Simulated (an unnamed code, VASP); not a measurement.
**CdTe in VASP and in the unnamed code**

```
CELL_PARAMETERS angstrom
0.00000 3.27788 3.27788
3.27788 0.00000 3.27788
3.27788 3.27788 0.00000
ATOMIC_POSITIONS crystal
Cd 0.00000 0.00000 0.00000
Te 0.75000 0.75000 0.75000
```

Alike in both runs: functional r2SCAN; k mesh 14 × 14 × 14; occupations fermi-dirac, width 0.08 eV; no spin polarisation.

The unnamed code relaxed the structure, and its values are those at the end. VASP's run is a single point on that final structure, the one shown.

```csv
,VASP,unnamed code
version,VASP 6.6.1,unnamed code
potentials or method,"VASP PAW PBE potentials, release 64 (Cd, Te)","PAW with the unnamed code's default frozen-core files, scalar-relativistic"
plane-wave cutoff (eV),520,500
valence electrons in the cell,18,36
```

```csv
,VASP,unnamed code,unnamed code less VASP
pressure (GPa),0.1,0.0,-0.11
```

VASP's potentials were made for PBE, not for r2SCAN. The functional is the same, so the differences come from potentials, cutoffs and numerics. VASP's potentials hold 18 valence electrons a cell and the unnamed code's 36, so a difference there can come from the potentials and not from the codes.

Spin-orbit coupling is off throughout.

Cost of the runs:

- unnamed code: 124 s of wall time on 1 thread of an Arm Neoverse V2, started by `dft run input.yaml --threads 1 --pin off --max-ram 3072MiB --backend cpu --events-out ev --progress --plain --runs-dir out`.

Each run was timed once on a shared host, so it is rough. The unnamed code's time covers its whole relaxation, of 5 steps. The unnamed code was a development build. These times show the scale of the cost.
